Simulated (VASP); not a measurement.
Input of a VASP 6.6.1 run:

The input INCAR:

```
SYSTEM = CmBi
  PREC = Accurate
  ENCUT = 520
  EDIFF = 1E-6
  ISMEAR = -1
  SIGMA = 0.05
  LREAL = .False.
  LASPH = .True.
  NELM = 150
  ALGO = Normal
  ISIF = 2
  LWAVE = .False.
  LCHARG = .True.
  ISPIN = 2
  MAGMOM = 7 0
  LORBIT = 11
  LMAXMIX = 6
  GGA = PE
  LELF = .True.
  LVHAR = .True.
  NBANDS = 28
```

The input KPOINTS:

```
regular mesh
0
Gamma
  9 9 9
  0 0 0
```

The input POSCAR:

```
CmBi
1.0
    0.0000000000      3.1640000000      3.1640000000
    3.1640000000      0.0000000000      3.1640000000
    3.1640000000      3.1640000000      0.0000000000
Cm Bi
1 1
Direct
    0.5000000000      0.5000000000      0.5000000000
    0.0000000000      0.0000000000      0.0000000000
```

Potentials or basis: VASP PAW PBE potentials, release 64 (Cm, Bi_d).

Run with:

```console
$ cat potpaw_PBE.64/Cm/POTCAR potpaw_PBE.64/Bi_d/POTCAR > POTCAR
$ mpirun -np 1 vasp_std > vasp.out
```

Task: Estimate the pressure.

Result: 3.0 GPa.

Task: What does it give for the band gap on the k mesh?

Result: Zero (filled and empty bands overlap).

Caveat: the magnetic or orbital state may not be the lowest; the cell stands under pressure; spin-orbit coupling is left out, which moves the levels of the heavy elements.

Run time: the PBE single point behind this (2 atoms in its input) took 5.4 min on one MPI rank of Intel Xeon 6975P-C. The host was shared, so the time is rough.
